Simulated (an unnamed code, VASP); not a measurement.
Ta: VASP beside the unnamed code

File INCAR:

```
PREC = Accurate ; ENCUT = 520
EDIFF = 1E-7 ; ISMEAR = 1
SIGMA = 0.3 ; LREAL = False
LASPH = True ; NELM = 100
ALGO = Normal ; ISIF = 2
LWAVE = False ; LCHARG = False
NBANDS = 12
```

File KPOINTS:

```
Automatic mesh
0
Gamma
  14 14 14
```

The input POSCAR:

```
Ta
1.0
   -1.6276710318      1.6276710318      1.6276710318
    1.6276710318     -1.6276710318      1.6276710318
    1.6276710318      1.6276710318     -1.6276710318
Ta
1
Direct
    0.0000000000      0.0000000000      0.0000000000
```

Input for the unnamed code:

```yaml
crystal:
  lattice:
    - [-1.6276710318, 1.6276710318, 1.6276710318]
    - [1.6276710318, -1.6276710318, 1.6276710318]
    - [1.6276710318, 1.6276710318, -1.6276710318]
  atoms:
    - { symbol: Ta, position: [0.0, 0.0, 0.0] }
hamiltonian:
  xc: lda
  pseudopotentials:
    kind: paw
    paw:
      Ta: "pseudopotentials/Ta.paw"
basis:
  ecutwfc: 420
  fft_grid_basis: typed
kpoints:
  mp_grid: { grid: [14, 14, 14], shift: [0, 0, 0] }
magnetization:
  spin_polarized: false
scf:
  occupations: { method: methfessel_paxton, width: 0.3 }
  lower_state_search: "off"
output:
  stress: true
```

Alike in both runs: task single point; functional LDA; k mesh 14 × 14 × 14; occupations methfessel-paxton of order 1, width 0.3 eV; no spin polarisation.

|  | VASP | unnamed code |
| --- | --- | --- |
| version | VASP 6.6.1 | unnamed code |
| potentials or method | VASP PAW LDA potentials, release 64 (Ta_pv), cutoff 520 eV | plane waves (420 eV) with PAW, scalar-relativistic |
| valence electrons in the cell | 11 | 13 |

|  | VASP | unnamed code | unnamed code less VASP |
| --- | --- | --- | --- |
| pressure (GPa) | 0.8 | -0.1 | -0.90 |

LDA's correlation is that of Perdew and Zunger in VASP and of Perdew and Wang (1992) in the unnamed code. VASP's potentials hold 11 valence electrons a cell and the unnamed code's 13, so a difference there can come from the potentials and not from the codes.

Neither program's run includes spin-orbit coupling.

How long it took:

- unnamed code: 0.74 s of wall time on 2 threads of an Arm Neoverse V1, started by `dft run input.yaml --threads 2 --pin off --max-ram 5120MiB --backend cpu --events-out ev --progress --plain --runs-dir out`.

Each time is that of a single run on a host shared with other jobs, which can slow it. A time includes anything else that the run computed. The unnamed code was a development build. These times show the scale of the cost.
